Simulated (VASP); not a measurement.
A run of VASP 6.6.1:

File INCAR:

```
PREC     = Accurate       # precision mode
ENCUT    = 520            # plane-wave cutoff, eV
EDIFF    = 1E-6           # SCF threshold, eV
ISMEAR   = -1             # smearing method
SIGMA    = 0.05           # smearing width, eV
LREAL    = False          # projectors in reciprocal space
LASPH    = True           # aspherical terms in the spheres
NELM     = 120            # most SCF steps
ALGO     = Normal         # electronic algorithm
ISIF     = 2              # what is computed and relaxed
LWAVE    = False          # write WAVECAR
LCHARG   = False          # write CHGCAR
GGA      = PE             # functional
IVDW     = 12             # dispersion correction
NBANDS   = 38             # bands
GGA_COMPAT= False
```

File KPOINTS:

```
regular mesh
0
Gamma
  1 1 1
```

Contents of POSCAR:

```
H12CO5
1.0
    6.2411070000      0.0000000000      0.0000000000
    0.0000000000      6.2411070000      0.0000000000
    0.0000000000      0.0000000000      6.2411070000
O H C
5 12 1
Direct
    0.3754301921      0.8512752625      0.3890175253
    0.7988326430      0.6793346116      0.1873065147
    0.2257612311      0.3728505216      0.6562297362
    0.5662136541      0.6915119385      0.7913820417
    0.0084279920      1.0564632204      0.9906415641
    0.4997190402      0.8115066766      0.3030552112
    0.3401640126      0.9923239579      0.3471499527
    0.9001768436      0.7925036376      0.1593627541
    0.7096817920      0.6918804629      0.0525708019
    0.2355671838      0.5216222058      0.6103724868
    0.3624837709      0.3524695218      0.7282522155
    0.4725603967      0.7443070596      0.6738708373
    0.6984017419      0.7608906561      0.7564042725
    0.1602920764      0.7729878690      0.9574743711
    0.0157824565      1.1976400981      0.9186831759
    0.2015187370      0.9588683546      0.7468867302
    0.3377285472      1.0105579026      1.0141950779
    0.1937156341      0.9487099003      0.9204937522
```

Potentials or basis: VASP PAW PBE potentials, release 64 (O, H, C).

Launch:

```console
$ cat potpaw_PBE.64/O/POTCAR potpaw_PBE.64/H/POTCAR potpaw_PBE.64/C/POTCAR > POTCAR
$ mpirun -np 1 vasp_gam > vasp.out
```

Hardware: 1 thread of Intel Xeon 8481C, with other jobs on the host.

Estimate the wall time of this run.

Wall time 27 s on 1 thread of Intel Xeon 8481C (shared host), peak memory 0.31 GiB. Counts: scf iterations 16, k points 1.
